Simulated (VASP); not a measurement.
# Hf6GeO16 (a cell with a defect): single point with PBE

Hf6GeO16 (a cell with a defect):

```
Hf Ge O
1.0
     0.00000    5.06970    5.10173
     5.29432    0.00000    5.10173
     5.29432    5.06970    0.00000
Hf Ge O
6 1 16
Cartesian
  0.0906 1.2300 1.2456
  7.7939 6.4296 8.9640
  2.7091 3.6576 1.3288
  2.9030 3.6260 6.3698
  5.1710 3.6628 3.7103
  10.4928 8.8011 8.9405
  7.5391 6.4011 3.6621
  2.0328 0.4263 1.7191
  7.2728 5.1514 7.3622
  6.0030 5.4486 4.0211
  5.9607 5.4653 9.6049
  3.6139 2.4241 2.7787
  9.1148 7.0295 7.4974
  4.3593 2.6159 5.2500
  3.9318 7.6687 4.8832
  6.7349 2.7547 5.0650
  6.9671 7.8340 4.8399
  1.0933 2.5872 2.4847
  6.7346 7.9718 7.6649
  4.6538 4.4750 1.7641
  4.4720 4.4861 7.3018
  8.5471 5.2073 4.6696
  3.4689 4.8175 4.5278
```

| Property | Result |
| --- | --- |
| Program | VASP 6.6.1 |
| Task | single point |
| Functional | PBE |
| Potentials or basis | VASP PAW PBE potentials, release 64 (Hf_pv, Ge_d, O) |
| Cutoff | 520 eV |
| k mesh | 1 × 1 × 1 |
| Occupations | fermi-dirac, width 0.01 eV |
| Spin | no spin polarisation |
| Dipole correction | no |
| Charge | -4 |
| Further INCAR settings | ALGO = Normal; EDIFF = 1e-06; NBANDS = 102; NELECT = 174.0 |

```json
{"Largest force": "0.172 eV/Å"}
```

Forces on the atoms (eV/Å):
```
Hf  -0.008  0.067 -0.015
Hf  -0.005  0.003 -0.046
Hf   0.008 -0.017  0.006
Hf   0.072 -0.031 -0.024
Hf  -0.046  0.025  0.002
Hf   0.013 -0.001 -0.044
Ge   0.000 -0.009 -0.010
O   -0.056 -0.076 -0.070
O    0.092 -0.054  0.042
O   -0.067 -0.155 -0.033
O    0.021 -0.013  0.041
O    0.048  0.141 -0.034
O   -0.006  0.012 -0.005
O    0.043  0.047  0.033
O   -0.057  0.047 -0.053
O    0.063 -0.037 -0.003
O   -0.005  0.118  0.071
O   -0.078  0.028 -0.061
O    0.041  0.035  0.062
O   -0.022  0.042  0.041
O   -0.069 -0.113  0.049
O    0.042 -0.073  0.065
O   -0.022  0.014 -0.012
```

Levels at points of the mesh, in eV from the Fermi level:
| k point | band 83 | band 84 | band 85 | band 86 | band 87 | band 88 | band 89 | band 90 | band 91 | band 92 |
| --- | --- | --- | --- | --- | --- | --- | --- | --- | --- | --- |
| (0.00, 0.00, 0.00) | -0.60 | -0.56 | -0.43 | -0.32 | -0.28 | 3.43 | 4.24 | 4.56 | 4.71 | 4.83 |

Run time: 120 s on 1 thread of Intel(R) Xeon(R) Processor (Emerald Rapids) (shared host), peak memory 0.41 GiB.

Caveat: the k points lie up to 1.06 Å⁻¹ apart, too coarse for converged energies, forces and pressures; the cell carries a net charge on a neutralising background, which shifts energy and pressure; the cell is charged against a uniform background, so pressure and absolute levels hang on convention; spin-orbit coupling is left out, which moves the levels of the heavy elements.
